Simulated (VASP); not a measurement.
Input of a VASP 6.6.1 run:

Contents of INCAR:

```
SYSTEM = WS2
PREC = Accurate
ENCUT = 400
EDIFF = 1E-6
ISMEAR = 0
SIGMA = 0.04
LREAL = .FALSE.
LASPH = .TRUE.
NELM = 120
ALGO = Normal
ISIF = 2
LWAVE = .FALSE.
LCHARG = .FALSE.
LDIPOL = .TRUE.
IDIPOL = 3
DIPOL = 0.5 0.5 0.644
GGA = PS
IVDW = 12
NBANDS = 20
GGA_COMPAT = .FALSE.
NELMDL = -8
```

KPOINTS

```
regular mesh
0
G
  12 12 1
  0 0 0
```

Contents of POSCAR:

```
WS2
1.0
    3.1238466767      0.0000000000      0.0000000000
   -1.5619233384      2.7053305796      0.0000000000
    0.0000000000      0.0000000000     24.9702564870
S W
2 1
Direct
    0.6666666667      0.3333333333      0.5796397226
    0.6666666667      0.3333333333      0.7068955597
    0.0000000000      1.0000000000      0.6441403988
```

Potentials or basis: VASP PAW PBE potentials, release 64 (S, W_sv).

Command:

```sh
$ cat potpaw_PBE.64/S/POTCAR potpaw_PBE.64/W_sv/POTCAR > POTCAR
$ mpirun -np 1 vasp_std > vasp.out
```

Problem. Estimate the dispersion energy per atom.

Solution. -0.252 eV.

Problem. Predict the band gap on the k mesh.

Solution. 1.92 eV, indirect (least direct gap 2.08 eV).

Problem. What does it give for the largest force?

Solution. 0.719 eV/Å.

Forces in eV/Å, atoms in the order of the input:
```
S    0.000  0.000  0.661
S    0.000  0.000  0.059
W    0.000  0.000 -0.719
```

Caveat: the PAW data sets were made with another functional, which shifts forces and pressure a little; spin-orbit coupling is left out, which moves the levels of the heavy elements.

Run time: the PBEsol+D3(BJ) single point behind this (3 atoms in its input) took 58 s of wall time on one MPI rank of Intel Xeon Platinum 8375C (Ice Lake). The host was shared, so the time is rough.
